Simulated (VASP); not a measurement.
# Ru (P6_3/mmc) in VASP: single point with r2SCAN

Aim: the single point of Ru with r2SCAN.

Everything below comes from runs of VASP 6.6.1. Logs are shortened: lines on timing, memory, paths and dates and some standing lists are left out, and cuts for length are marked.

## 1. The cell of the first run

The structure is hexagonal, space group P6_3/mmc (No. 194). Conventional cell: a = 2.679 Å, b = 2.679 Å, c = 8.703 Å, α = 90.00°, β = 90.00°, γ = 120.00°. Ru (site symmetry -3m) has 12 Ru at 2.67 to 2.68 Å within 3.5 Å. Within 3.5 Å of Ru (site symmetry -6m2) lie 12 Ru at 2.67 to 2.68 Å.

## 2. Single point, r2SCAN

Contents of POSCAR:

```
Ru
1.0
    2.6790887493      0.0000000000      0.0000000000
   -1.3395443747      2.3201589159      0.0000000000
    0.0000000000      0.0000000000      8.7029763679
Ru
4
Direct
    0.0000000000      0.0000000000      0.0000000000
    0.3333333333      0.6666666667      0.2500000000
    0.0000000000      0.0000000000      0.5000000000
    0.6666666667      0.3333333333      0.7500000000
```

Contents of INCAR.step1:

```
SYSTEM = Ru
PREC     = Accurate       ! precision mode
ENCUT    = 520            ! plane-wave cutoff, eV
ISMEAR   = 0              ! smearing method
SIGMA    = 0.1            ! smearing width, eV
LREAL    = .False.        ! projectors in reciprocal space
LASPH    = .True.         ! aspherical terms in the spheres
NELM     = 100            ! most SCF steps
NBANDS   = 36             ! bands
GGA      = PE             ! functional
ALGO     = Normal         ! electronic algorithm
EDIFF    = 1E-4           ! SCF threshold, eV
LWAVE    = .True.         ! write WAVECAR
LCHARG   = .False.        ! write CHGCAR
```

Contents of INCAR.step2:

```
SYSTEM = Ru
PREC     = Accurate       ! precision mode
ENCUT    = 520            ! plane-wave cutoff, eV
EDIFF    = 1E-6           ! SCF threshold, eV
ISMEAR   = 0              ! smearing method
SIGMA    = 0.1            ! smearing width, eV
LREAL    = .False.        ! projectors in reciprocal space
LASPH    = .True.         ! aspherical terms in the spheres
NELM     = 100            ! most SCF steps
ALGO     = Normal         ! electronic algorithm
ISIF     = 2              ! what is computed and relaxed
LWAVE    = .False.        ! write WAVECAR
LCHARG   = .False.        ! write CHGCAR
METAGGA  = R2SCAN         ! meta-GGA
LMIXTAU  = .True.       
NBANDS   = 36             ! bands
ISTART   = 1
```

Contents of KPOINTS:

```
regular mesh
0
Gamma
  12 12 2
  0 0 0
```

Potentials or basis: VASP PAW PBE potentials, release 64 (Ru_pv).

Launch:

```sh
$ cat potpaw_PBE.64/Ru_pv/POTCAR > POTCAR
$ cp INCAR.step1 INCAR
$ mpirun -np 1 vasp_std > vasp.out
$ cp INCAR.step2 INCAR
$ mpirun -np 1 vasp_std > vasp.out
```

OUTCAR:

```text
SYSTEM = Ru
   PREC = Accurate
   ENCUT = 520
   EDIFF = 1E-6
   ISMEAR = 0
   LREAL = .False.
   LASPH = .True.
   NELM = 100
   ISIF = 2
   METAGGA = R2SCAN
   ISTART = 1

 ion  position               nearest neighbor table
   1  0.000  0.000  0.000-   2 2.67   4 2.67   4 2.67   2 2.67   4 2.67   2 2.67
   2  0.333  0.667  0.250-   1 2.67   3 2.67   1 2.67   3 2.67   1 2.67   3 2.67
   3  0.000  0.000  0.500-   2 2.67   4 2.67   4 2.67   2 2.67   4 2.67   2 2.67
   4  0.667  0.333  0.750-   1 2.67   3 2.67   1 2.67   3 2.67   1 2.67   3 2.67

  LATTYP: Found a hexagonal cell.
 ALAT       =     2.6790887493
 C/A-ratio  =     3.2484837877

  Lattice vectors:

 A1 = (   2.6790887493,   0.0000000000,   0.0000000000)
 A2 = (  -1.3395443747,   2.3201589159,   0.0000000000)
 A3 = (   0.0000000000,   0.0000000000,   8.7029763679)

Analysis of symmetry for initial positions (statically):
=====================================================================
 Subroutine PRICEL returns:
 Original cell was already a primitive cell.

 Routine SETGRP: Setting up the symmetry group for a
 hexagonal supercell.

 Subroutine GETGRP returns: Found 24 space group operations
 (whereof 12 operations were pure point group operations)
 out of a pool of 24 trial point group operations.

The static configuration has the point symmetry D_3d.
 The point group associated with its full space group is D_6h.

Analysis of symmetry for dynamics (positions and initial velocities):
=====================================================================
 Subroutine PRICEL returns:
 Original cell was already a primitive cell.

 Routine SETGRP: Setting up the symmetry group for a
 hexagonal supercell.

 Subroutine GETGRP returns: Found 24 space group operations
 (whereof 12 operations were pure point group operations)
 out of a pool of 24 trial point group operations.

The dynamic configuration has the point symmetry D_3d.
 The point group associated with its full space group is D_6h.

 Subroutine INISYM returns: Found 24 space group operations
 (whereof 12 operations are pure point group operations),
 and found     1 'primitive' translations

----------------------------------------------------------------------------------------

                                     Primitive cell

  volume of cell :      54.0969

  direct lattice vectors                    reciprocal lattice vectors
     2.679088749  0.000000000  0.000000000     0.373261244  0.215502480  0.000000000
    -1.339544375  2.320158916  0.000000000     0.000000000  0.431004960  0.000000000
     0.000000000  0.000000000  8.702976368     0.000000000  0.000000000  0.114903219

  length of vectors
     2.679088749  2.679088749  8.702976368     0.431004960  0.431004960  0.114903219

  position of ions in fractional coordinates (direct lattice)
     0.000000000  0.000000000  0.000000000
     0.333333333  0.666666667  0.250000000
     0.000000000  0.000000000  0.500000000
     0.666666667  0.333333333  0.750000000

  ion indices of the primitive-cell ions
   primitive index   ion index
                 1           1
                 2           2
                 3           3
                 4           4

----------------------------------------------------------------------------------------

 KPOINTS: regular mesh

Automatic generation of k-mesh.
 Grid dimensions read from file:
 generate k-points for:   12   12    2

 Generating k-lattice:

  Cartesian coordinates                     Fractional coordinates (reciprocal lattice)
     0.031105104  0.017958540  0.000000000     0.083333333 -0.000000000  0.000000000
     0.000000000  0.035917080  0.000000000     0.000000000  0.083333333  0.000000000
     0.000000000  0.000000000  0.057451610     0.000000000  0.000000000  0.500000000

  Length of vectors
     0.035917080  0.035917080  0.057451610

  Shift w.r.t. Gamma in fractional coordinates (k-lattice)
     0.000000000  0.000000000  0.000000000

 Subroutine IBZKPT returns following result:
 ===========================================

 Found     38 irreducible k-points:

 Following reciprocal coordinates:
            Coordinates               Weight
  0.000000  0.000000  0.000000      1.000000
  0.083333 -0.000000  0.000000      6.000000
  0.166667 -0.000000  0.000000      6.000000
  0.250000 -0.000000  0.000000      6.000000
  0.333333 -0.000000  0.000000      6.000000
  0.416667  0.000000  0.000000      6.000000
[... 16 lines left out ...]
  0.250000 -0.000000  0.500000      6.000000
  0.333333 -0.000000  0.500000      6.000000
 [... further k-points ...]
   k-points           NKPTS =     38   k-points in BZ     NKDIM =     38   number of bands    NBANDS=     36
   number of dos      NEDOS =    301   number of ions     NIONS =      4
   total plane-waves  NPLWV =  28000
   dimension x,y,z NGX =    20 NGY =   20 NGZ =   70
   dimension x,y,z NGXF=    40 NGYF=   40 NGZF=  140
   ions per type =               4
   NGX,Y,Z   is equivalent  to a cutoff of  12.41, 12.41, 13.37 a.u.
   NGXF,Y,Z  is equivalent  to a cutoff of  24.82, 24.82, 26.74 a.u.
 SYSTEM =  Ru
   PREC   = accura    normal or accurate (medium, high low for compatibility)
   ISTART =      1    job   : 0-new  1-cont  2-samecut
   ICHARG =      0    charge: 1-file 2-atom 10-const
   ISPIN  =      1    spin polarized calculation?
   LNONCOLLINEAR =      F non collinear calculations
   LSORBIT =      F    spin-orbit coupling
   LASPH  =      T    aspherical Exc in radial PAW
   ENCUT  =  520.0 eV  38.22 Ry    6.18 a.u.   4.98  4.98 16.18*2*pi/ulx,y,z
   NELM   =    100;   NELMIN=  2; NELMDL=  0     # of ELM steps
   EDIFF  = 0.1E-05   stopping-criterion for ELM
   LREAL  =      F    real-space projection
   EDIFFG = 0.1E-04   stopping-criterion for IOM
   NSW    =      0    number of steps for IOM
   IBRION =     -1    ionic relax: 0-MD 1-quasi-New 2-CG
   NFREE  =      0    steps in history (QN), initial steepest desc. (CG)
   ISIF   =      2    stress and relaxation
   ISYM   =      2    0-nonsym 1-usesym 2-fastsym
   POTIM  = 0.5000    time-step for ionic-motion
   TEBEG  =    0.0;   TEEND  =   0.0 temperature during run
   PSTRESS=    0.0 pullay stress
   NELECT =      56.0000    total number of electrons
   NUPDOWN=      -1.0000    fix difference up-down
   EMIN   =  10.00;   EMAX   =-10.00  energy-range for DOS
   EFERMI =   0.00;   METHOD = LEGACY
   ISMEAR =     0;   SIGMA  =   0.10  broadening in eV -4-tet -1-fermi 0-gaus
   EFERMI_NEDOS =   21; number of points for ismear=-14 and -15
   IALGO  =     38    algorithm
   IMIX   =      4    mixing-type and parameters
     AMIX     =   0.40;   BMIX     =  1.00
     AMIX_MAG =   1.60;   BMIX_MAG =  1.00
  volume/ion in A,a.u.               =      13.52        91.27
  Fermi-wavevector in a.u.,A,eV,Ry     =   1.656075  3.129528 37.315119  2.742584
  Thomas-Fermi vector in A             =   2.744062
   LORBIT       =      0    0 simple, 1 ext, 2 COOP (PROOUT), +10 PAW based schemes
   METAGGA = R2SCAN    functional components
   LHFCALC =     F    Hartree Fock is set to
   AEXX    =    0.0000 exact exchange contribution
   IVDW    =     0    specifies the selected vdW correction
   LEPSILON=     F    determine dielectric tensor
   LRPA    =     F    only Hartree local field effects (RPA)
 non-spin polarized calculation
 Gauss-broadening in eV      SIGMA  =   0.10
  energy-cutoff  :      520.00
  volume of cell :       54.10
 maximum number of plane-waves:      1491
 NGX is ok and might be reduce to    20

 number of electron      55.9999992 magnetization

 Free energy of the ion-electron system (eV)
  ---------------------------------------------------
  ext. energy  EPLUGINS =         0.00000000
  ---------------------------------------------------
  free energy    TOTEN  =      -101.46975819 eV

  energy without entropy =     -101.45189613  energy(sigma->0) =     -101.46082716

 E-fermi :  12.7910     XC(G=0): -15.4322

 val. band max:       12.7473777901   @ k =   0.1667   0.0833   0.5000
 cond. band min:      12.8227116059   @ k =   0.1667   0.1667   0.5000
 fundamental gap:      0.0753338158
 Fermi energy:        12.7910119681

 k-point     1 :       0.0000    0.0000    0.0000
  band No.  band energies     occupation
      1     -32.2278      2.00000
      2     -31.6809      2.00000
      3     -31.6248      2.00000
      4     -31.2404      2.00000
      5     -31.2404      2.00000
      6     -31.1680      2.00000
[... 28 lines left out ...]
     35      14.3754      0.00000
     36      14.3754      0.00000

 k-point     2 :       0.0833   -0.0000    0.0000
  band No.  band energies     occupation
      1     -32.2022      2.00000
      2     -31.6883      2.00000
      3     -31.6349      2.00000
      4     -31.2997      2.00000
      5     -31.2594      2.00000
      6     -31.2093      2.00000
[... 28 lines left out ...]
     35      14.4122      0.00000
     36      16.0847      0.00000

 k-point     3 :       0.1667   -0.0000    0.0000
  band No.  band energies     occupation
      1     -32.1294      2.00000
      2     -31.7295      2.00000
      3     -31.6855      2.00000
      4     -31.4551      2.00000
      5     -31.3352      2.00000
      6     -31.3098      2.00000
[... 28 lines left out ...]
     35      14.5094      0.00000
     36      18.1858      0.00000
[... 742 lines left out ...]
 k-point    23 :       0.2500   -0.0000    0.5000
  band No.  band energies     occupation
      1     -31.9723      2.00000
      2     -31.9723      2.00000
      3     -31.6741      2.00000
      4     -31.6741      2.00000
      5     -31.5308      2.00000
      6     -31.5308      2.00000
[... 28 lines left out ...]
     35      17.5679      0.00000
     36      17.5679      0.00000

 k-point    24 :       0.3333   -0.0000    0.5000
  band No.  band energies     occupation
      1     -32.0155      2.00000
      2     -32.0155      2.00000
      3     -31.8888      2.00000
      4     -31.8888      2.00000
      5     -31.5967      2.00000
      6     -31.5967      2.00000
[... 28 lines left out ...]
     35      18.5868      0.00000
     36      18.5868      0.00000

 [... further k-points ...]

------------------------ aborting loop because EDIFF is reached ----------------------------------------

  FORCE on cell =-STRESS in cart. coord.  units (eV):
  Direction    XX          YY          ZZ          XY          YZ          ZX
  --------------------------------------------------------------------------------------
  -------------------------------------------------------------------------------------
  Total        0.5158075      0.5158075      0.4734787     -0.0000000      0.0000000     -0.0000000
  in kB       15.2765604     15.2765604     14.0229193     -0.0000000      0.0000000     -0.0000000
  external PRESSURE =      14.8586800 kB  Pullay stress =       0.0000000 kB

 VOLUME and BASIS-vectors are now :
 -----------------------------------------------------------------------------
  energy-cutoff  :      520.00
  volume of cell :       54.10
      direct lattice vectors                 reciprocal lattice vectors
     2.679088749  0.000000000  0.000000000     0.373261244  0.215502480  0.000000000
    -1.339544375  2.320158916  0.000000000     0.000000000  0.431004960  0.000000000
     0.000000000  0.000000000  8.702976368     0.000000000  0.000000000  0.114903219

 POSITION                                       TOTAL-FORCE (eV/Angst)
 -----------------------------------------------------------------------------------
      0.00000      0.00000      0.00000         0.000000      0.000000     -0.000000
     -0.00000      1.54677      2.17574        -0.000000     -0.000000     -0.000000
      0.00000      0.00000      4.35149         0.000000      0.000000     -0.000000
      1.33954      0.77339      6.52723         0.000000      0.000000      0.000000
 -----------------------------------------------------------------------------------
    total drift:                                0.000000     -0.000000      0.000000

  FREE ENERGIE OF THE ION-ELECTRON SYSTEM (eV)
  ---------------------------------------------------
  free  energy   TOTEN  =      -101.4697581850 eV

  energy  without entropy=     -101.4518961349  energy(sigma->0) =     -101.46082716
```

Run time: 4.3 min. Hardware: 1 thread of Intel Xeon 6975P-C (Granite Rapids), shared host; peak memory 0.2 GiB.

What came out:

```yaml
Free_energy: -101.4698 eV
Pressure: 1.5 GPa
Band_gap_on_the_k_mesh: zero (bands 28 and 29 overlap by 3.07 eV)
```

Caveat: the k points lie up to 0.36 Å⁻¹ apart, too coarse for converged energies and pressures of a metal; the PAW data sets were made with another functional, which shifts forces and pressure a little.

The gap in the log of VASP goes by the Fermi energy; the results here count the filled bands.